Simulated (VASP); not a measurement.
# SiO2 (P4_2/nbc) in VASP: electric field gradients with r2SCAN

Aim: the electric field gradients of SiO2 with r2SCAN.

Program: VASP 6.6.1. These are calculated values, not measurements. Logs are shortened: lines on timing, memory, paths and dates and some standing lists are left out, and cuts for length are marked.

## Step 1: The cell of the first run

The structure is tetragonal, space group P4_2/nbc (No. 133). The conventional cell has a = 8.986 Å, b = 8.986 Å, c = 8.071 Å, α = 90.00°, β = 90.00°, γ = 90.00°. Si (site symmetry 1) has 4 O at 1.60 to 1.62 Å within 2.1 Å. Within 2.1 Å of O (site symmetry 2) lie 2 Si at 1.61 Å. Within 2.2 Å of O (site symmetry 1) lie 2 Si at 1.62 Å. O (site symmetry 2) has 2 Si at 1.60 Å within 2.1 Å.

## Step 2: Electric field gradients, r2SCAN

The input, POSCAR:

```
SiO2
1.0
    8.9864367900      0.0000000000      0.0000000000
    0.0000000000      8.9864367900      0.0000000000
    0.0000000000      0.0000000000      8.0713194100
Si O
16 32
Direct
    0.2824696300      0.5554295100      0.4372413400
    0.5554295100      0.2824696300      0.9372413400
    0.7175303700      0.5554295100      0.0627586600
    0.5554295100      0.7175303700      0.5627586600
    0.7824696300      0.9445704900      0.4372413400
    0.4445704900      0.2824696300      0.5627586600
    0.0554295100      0.2175303700      0.9372413400
    0.7824696300      0.0554295100      0.0627586600
    0.7175303700      0.4445704900      0.4372413400
    0.9445704900      0.2175303700      0.5627586600
    0.2175303700      0.0554295100      0.4372413400
    0.0554295100      0.7824696300      0.5627586600
    0.4445704900      0.7175303700      0.9372413400
    0.2824696300      0.4445704900      0.0627586600
    0.2175303700      0.9445704900      0.0627586600
    0.9445704900      0.7824696300      0.9372413400
    0.8697372900      0.3697372900      0.5000000000
    0.8235036000      0.9164353100      0.9435378000
    0.5835646900      0.3235036000      0.4435378000
    0.6302627100      0.8697372900      0.5000000000
    0.5000000000      0.2617060700      0.7500000000
    0.4164353100      0.6764964000      0.4435378000
    0.5000000000      0.7382939300      0.7500000000
    0.1764964000      0.9164353100      0.5564622000
    0.1302627100      0.3697372900      0.0000000000
    0.1764964000      0.0835646900      0.9435378000
    0.3235036000      0.5835646900      0.9435378000
    0.6764964000      0.4164353100      0.9435378000
    0.3697372900      0.8697372900      0.0000000000
    0.6764964000      0.5835646900      0.5564622000
    0.5835646900      0.6764964000      0.0564622000
    0.3235036000      0.4164353100      0.5564622000
    0.7382939300      0.5000000000      0.2500000000
    0.1302627100      0.6302627100      0.5000000000
    0.4164353100      0.3235036000      0.0564622000
    0.8235036000      0.0835646900      0.5564622000
    0.9164353100      0.8235036000      0.4435378000
    0.2382939300      0.0000000000      0.2500000000
    0.0835646900      0.1764964000      0.4435378000
    0.7617060700      0.0000000000      0.2500000000
    0.2617060700      0.5000000000      0.2500000000
    0.9164353100      0.1764964000      0.0564622000
    0.0000000000      0.2382939300      0.7500000000
    0.0835646900      0.8235036000      0.0564622000
    0.0000000000      0.7617060700      0.7500000000
    0.6302627100      0.1302627100      0.0000000000
    0.8697372900      0.6302627100      0.0000000000
    0.3697372900      0.1302627100      0.5000000000
```

The input, INCAR.step1:

```
PREC = Accurate
ENCUT = 520
ISMEAR = -1
SIGMA = 0.02
LREAL = Auto
LASPH = True
NELM = 80
NBANDS = 158
GGA = PE
ALGO = Normal
EDIFF = 1E-4
LWAVE = True
LCHARG = False
LUSENCCL = False
```

The input, INCAR.step2:

```
PREC = Accurate
ENCUT = 520
EDIFF = 1E-8
ISMEAR = -1
SIGMA = 0.02
LREAL = Auto
LASPH = True
NELM = 80
ALGO = Normal
ISIF = 2
LWAVE = False
LCHARG = False
METAGGA = R2SCAN
LMIXTAU = True
LEFG = True
NBANDS = 158
ISTART = 1
LUSENCCL = False
```

The input, KPOINTS:

```
regular mesh
0
Gamma
  3 3 3
```

Potentials or basis: VASP PAW PBE potentials, release 64 (Si, O).

On the command line:

```console
$ cat potpaw_PBE.64/Si/POTCAR potpaw_PBE.64/O/POTCAR > POTCAR
$ cp INCAR.step1 INCAR
$ mpirun -np 1 vasp_std > vasp.out
$ cp INCAR.step2 INCAR
$ mpirun -np 1 vasp_std > vasp.out
```

OUTCAR:

```text
PREC = Accurate
   ENCUT = 520
   EDIFF = 1E-8
   ISMEAR = -1
   LREAL = Auto
   LASPH = True
   NELM = 80
   ISIF = 2
   METAGGA = R2SCAN
   ISTART = 1

 ion  position               nearest neighbor table
   1  0.282  0.555  0.437-  41 1.60  34 1.61  32 1.62  22 1.62   4 3.03   6 3.03  12 3.06
   2  0.555  0.282  0.937-  21 1.60  46 1.61  35 1.62  28 1.62   3 3.03  14 3.03   8 3.06
   3  0.718  0.555  0.063-  33 1.60  47 1.61  28 1.62  31 1.62   2 3.03  13 3.03  16 3.06
   4  0.555  0.718  0.563-  23 1.60  20 1.61  22 1.62  30 1.62   1 3.03   9 3.03   5 3.06
   5  0.782  0.945  0.437-  40 1.60  20 1.61  36 1.62  37 1.62  10 3.03  12 3.03   4 3.06
   6  0.445  0.282  0.563-  21 1.60  48 1.61  19 1.62  32 1.62   1 3.03   9 3.03  11 3.06
[... 8 lines left out ...]
  15  0.218  0.945  0.063-  38 1.60  29 1.61  26 1.62  44 1.62   7 3.03  16 3.03  13 3.06
  16  0.945  0.782  0.937-  45 1.60  47 1.61  44 1.62  18 1.62   8 3.03  15 3.03   3 3.06
  17  0.870  0.370  0.500-   9 1.61  10 1.61
[... 29 lines left out ...]
  47  0.870  0.630  0.000-   3 1.61  16 1.61
  48  0.370  0.130  0.500-   6 1.61  11 1.61

  LATTYP: Found a simple tetragonal cell.
 ALAT       =     8.9864367900
 C/A-ratio  =     0.8981668261

  Lattice vectors:

 A1 = (   8.9864367900,   0.0000000000,   0.0000000000)
 A2 = (   0.0000000000,   8.9864367900,   0.0000000000)
 A3 = (   0.0000000000,   0.0000000000,   8.0713194100)

Analysis of symmetry for initial positions (statically):
=====================================================================
 Subroutine PRICEL returns:
 Original cell was already a primitive cell.

 Routine SETGRP: Setting up the symmetry group for a
 simple tetragonal supercell.

 Subroutine GETGRP returns: Found 16 space group operations
 (whereof  4 operations were pure point group operations)
 out of a pool of 16 trial point group operations.

The static configuration has the point symmetry S_4 .
 The point group associated with its full space group is D_4h.

Analysis of symmetry for dynamics (positions and initial velocities):
=====================================================================
 Subroutine PRICEL returns:
 Original cell was already a primitive cell.

 Routine SETGRP: Setting up the symmetry group for a
 simple tetragonal supercell.
[... 1094 lines left out ...]

  FORCE on cell =-STRESS in cart. coord.  units (eV):
  Direction    XX          YY          ZZ          XY          YZ          ZX
  --------------------------------------------------------------------------------------
  -------------------------------------------------------------------------------------
  Total        1.1809168      1.1809168      1.2310778      0.0000000     -0.0000000      0.0000000
  in kB        2.9027545      2.9027545      3.0260528      0.0000000     -0.0000000      0.0000000
  external PRESSURE =       2.9438539 kB  Pullay stress =       0.0000000 kB

 VOLUME and BASIS-vectors are now :
 -----------------------------------------------------------------------------
  energy-cutoff  :      520.00
  volume of cell :      651.81
      direct lattice vectors                 reciprocal lattice vectors
     8.986436790  0.000000000  0.000000000     0.111278811  0.000000000  0.000000000
     0.000000000  8.986436790  0.000000000     0.000000000  0.111278811  0.000000000
     0.000000000  0.000000000  8.071319410     0.000000000  0.000000000  0.123895481

 POSITION                                       TOTAL-FORCE (eV/Angst)
 -----------------------------------------------------------------------------------
      2.53840      4.99133      3.52911         0.002497      0.009032      0.000240
      4.99133      2.53840      7.56477         0.009032      0.002497      0.000240
      6.44804      4.99133      0.50655        -0.002497      0.009032     -0.000240
      4.99133      6.44804      4.54220         0.009032     -0.002497     -0.000240
      7.03161      8.48832      3.52911         0.002497     -0.009032      0.000240
      3.99510      2.53840      4.54220        -0.009032      0.002497     -0.000240
[... 40 lines left out ...]
      7.81584      5.66382      0.00000         0.001679     -0.001679     -0.000000
      3.32262      1.17060      4.03566         0.001679     -0.001679      0.000000
 -----------------------------------------------------------------------------------
    total drift:                               -0.000000     -0.000000      0.000000

  FREE ENERGIE OF THE ION-ELECTRON SYSTEM (eV)
  ---------------------------------------------------
  free  energy   TOTEN  =      -476.1298421108 eV

  energy  without entropy=     -476.1298421108  energy(sigma->0) =     -476.12984211

 Electric field gradients (V/A^2)
---------------------------------------------------------------------
 ion       V_xx      V_yy      V_zz      V_xy      V_xz      V_yz
---------------------------------------------------------------------
   1      -1.309    -0.901     2.210     8.222    -1.725    -4.423
   2      -0.901    -1.309     2.210     8.222    -4.423    -1.725
   3      -1.309    -0.901     2.210    -8.222    -1.725     4.423
   4      -0.901    -1.309     2.210    -8.222     4.423    -1.725
   5      -1.309    -0.901     2.210    -8.222    -1.725     4.423
   6      -0.901    -1.309     2.210    -8.222    -4.423     1.725
[... 40 lines left out ...]
  47      17.724    17.724   -35.448    55.772   -29.585   -29.585
  48      17.724    17.724   -35.448    55.772    29.585    29.585
---------------------------------------------------------------------

 Electric field gradients after diagonalization (V/A^2)
 (convention: |V_zz| > |V_xx| > |V_yy|)
----------------------------------------------------------------------
 ion       V_xx      V_yy      V_zz     asymmetry (V_yy - V_xx)/ V_zz
----------------------------------------------------------------------
   1      -9.650    -0.074     9.724       0.985
   2      -9.650    -0.074     9.724       0.985
   3      -9.650    -0.074     9.724       0.985
   4      -9.650    -0.074     9.724       0.985
   5      -9.650    -0.074     9.724       0.985
   6      -9.650    -0.074     9.724       0.985
[... 40 lines left out ...]
  47     -49.662   -38.048    87.710       0.132
  48     -49.662   -38.048    87.710       0.132
----------------------------------------------------------------------

           NMR quadrupolar parameters

 Cq : quadrupolar parameter    Cq=e*Q*V_zz/h
 eta: asymmetry parameters     (V_yy - V_xx)/ V_zz
 Q  : nuclear electric quadrupole moment in mb (millibarn)
----------------------------------------------------------------------
 ion       Cq(MHz)       eta       Q (mb)
----------------------------------------------------------------------
   1       0.024       0.985       1.000
   2       0.024       0.985       1.000
   3       0.024       0.985       1.000
   4       0.024       0.985       1.000
   5       0.024       0.985       1.000
   6       0.024       0.985       1.000
[... 40 lines left out ...]
  47       0.212       0.132       1.000
  48       0.212       0.132       1.000
----------------------------------------------------------------------
```

It took 8 min on 1 × NVIDIA H100 80GB with 1 thread of AMD EPYC 7R13 (Zen 3), shared host; peak memory 1.9 GiB.

What came out:

| Quantity | Value |
| --- | --- |
| Free energy | -476.1298 eV |
| Pressure | 0.3 GPa |
| Largest force | 0.013 eV/Å |
| Band gap on the k mesh | 6.48 eV (least direct gap 6.53 eV) |
| Largest electric field gradient by atom | Si +9.7; O +87.7, +83.6, +93.4 (each value once) V/Å² |

Forces in eV/Å, atoms in the order of the input:
```
Si   0.002  0.009  0.000
Si   0.009  0.002  0.000
Si  -0.002  0.009  0.000
Si   0.009 -0.002  0.000
Si   0.002 -0.009  0.000
Si  -0.009  0.002  0.000
Si   0.009 -0.002  0.000
Si   0.002  0.009  0.000
Si  -0.002 -0.009  0.000
Si  -0.009 -0.002  0.000
Si  -0.002  0.009  0.000
Si   0.009  0.002  0.000
Si  -0.009 -0.002  0.000
Si   0.002 -0.009  0.000
Si  -0.002 -0.009  0.000
Si  -0.009  0.002  0.000
O    0.002  0.002  0.000
O    0.003  0.004 -0.012
O   -0.004  0.003 -0.012
O   -0.002  0.002  0.000
O    0.000 -0.001  0.000
O    0.004 -0.003 -0.012
O    0.000  0.001  0.000
O   -0.003  0.004  0.012
O   -0.002  0.002  0.000
O   -0.003 -0.004 -0.012
O    0.003 -0.004 -0.012
O   -0.003  0.004 -0.012
O    0.002  0.002  0.000
O   -0.003 -0.004  0.012
O   -0.004 -0.003  0.012
O    0.003  0.004  0.012
O    0.001  0.000  0.000
O   -0.002 -0.002  0.000
O    0.004  0.003  0.012
O    0.003 -0.004  0.012
O    0.004  0.003 -0.012
O    0.001  0.000  0.000
O   -0.004 -0.003 -0.012
O   -0.001  0.000  0.000
O   -0.001  0.000  0.000
O    0.004 -0.003  0.012
O    0.000  0.001  0.000
O   -0.004  0.003  0.012
O    0.000 -0.001  0.000
O   -0.002 -0.002  0.000
O    0.002 -0.002  0.000
O    0.002 -0.002  0.000
```

Electric field gradients, principal values (V/Å²):
```
 atom    least   middle  greatest (by size)
 1 Si   -0.074   -9.650               9.724
 2 Si   -0.074   -9.650               9.724
 3 Si   -0.074   -9.650               9.724
 4 Si   -0.074   -9.650               9.724
 5 Si   -0.074   -9.650               9.724
 6 Si   -0.074   -9.650               9.724
 7 Si   -0.074   -9.650               9.724
 8 Si   -0.074   -9.650               9.724
 9 Si   -0.074   -9.650               9.724
10 Si   -0.074   -9.650               9.724
11 Si   -0.074   -9.650               9.724
12 Si   -0.074   -9.650               9.724
13 Si   -0.074   -9.650               9.724
14 Si   -0.074   -9.650               9.724
15 Si   -0.074   -9.650               9.724
16 Si   -0.074   -9.650               9.724
 17 O  -38.048  -49.662              87.710
 18 O  -31.753  -51.866              83.619
 19 O  -31.753  -51.866              83.619
 20 O  -38.048  -49.662              87.710
 21 O  -46.488  -46.922              93.410
 22 O  -31.753  -51.866              83.619
 23 O  -46.488  -46.922              93.410
 24 O  -31.753  -51.866              83.619
 25 O  -38.048  -49.662              87.710
 26 O  -31.753  -51.866              83.619
 27 O  -31.753  -51.866              83.619
 28 O  -31.753  -51.866              83.619
 29 O  -38.048  -49.662              87.710
 30 O  -31.753  -51.866              83.619
 31 O  -31.753  -51.866              83.619
 32 O  -31.753  -51.866              83.619
 33 O  -46.488  -46.922              93.410
 34 O  -38.048  -49.662              87.710
 35 O  -31.753  -51.866              83.619
 36 O  -31.753  -51.866              83.619
 37 O  -31.753  -51.866              83.619
 38 O  -46.488  -46.922              93.410
 39 O  -31.753  -51.866              83.619
 40 O  -46.488  -46.922              93.410
 41 O  -46.488  -46.922              93.410
 42 O  -31.753  -51.866              83.619
 43 O  -46.488  -46.922              93.410
 44 O  -31.753  -51.866              83.619
 45 O  -46.488  -46.922              93.410
 46 O  -38.048  -49.662              87.710
 47 O  -38.048  -49.662              87.710
 48 O  -38.048  -49.662              87.710
```

Caveat: without QUAD_EFG the Cq values of the log hold for a quadrupole moment of 1 mb, not for the nuclei; the PAW data sets were made with another functional, which shifts forces and pressure a little.
